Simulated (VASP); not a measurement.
A run of VASP 6.6.1 is set up as follows.

INCAR

```
PREC = Accurate ; ENCUT = 400
EDIFF = 1E-6 ; ISMEAR = 0
SIGMA = 0.04 ; LREAL = F
LASPH = T ; NELM = 120
ALGO = Normal ; ISIF = 2
LWAVE = F ; LCHARG = F
LDIPOL = T ; IDIPOL = 3
DIPOL = 0.5 0.5 0.633 ; GGA = PE
IVDW = 13 ; NBANDS = 19
GGA_COMPAT = F ; NELMDL = -8
```

Contents of KPOINTS:

```
Automatic mesh
0
Gamma
  12 12 1
```

POSCAR

```
ZrS2
1.0
    3.6412540020      0.0000000000      0.0000000000
   -1.8206270010      3.1534184674      0.0000000000
    0.0000000000      0.0000000000     23.9800000000
S Zr
2 1
Direct
    0.6666666667      0.3333333333      0.5720551480
    0.3333333333      0.6666666667      0.6937958457
    0.0000000000      0.0000000000      0.6328804259
```

Potentials or basis: VASP PAW PBE potentials, release 64 (S, Zr_sv).

Launch:

```sh
$ cat potpaw_PBE.64/S/POTCAR potpaw_PBE.64/Zr_sv/POTCAR > POTCAR
$ mpirun -np 1 vasp_std > vasp.out
```

(1) Estimate the largest force.

(2) What does it give for the band gap on the k mesh?

(3) Estimate the dispersion energy per atom.

Answers

(1) 0.023 eV/Å.

(2) 1.09 eV (least direct gap 1.69 eV).

(3) -0.202 eV.

Cost: the PBE+D4 single point behind this (3 atoms in its input) took 1.7 min of wall time on one MPI rank of Intel Xeon 8481C. The host was shared with other jobs.
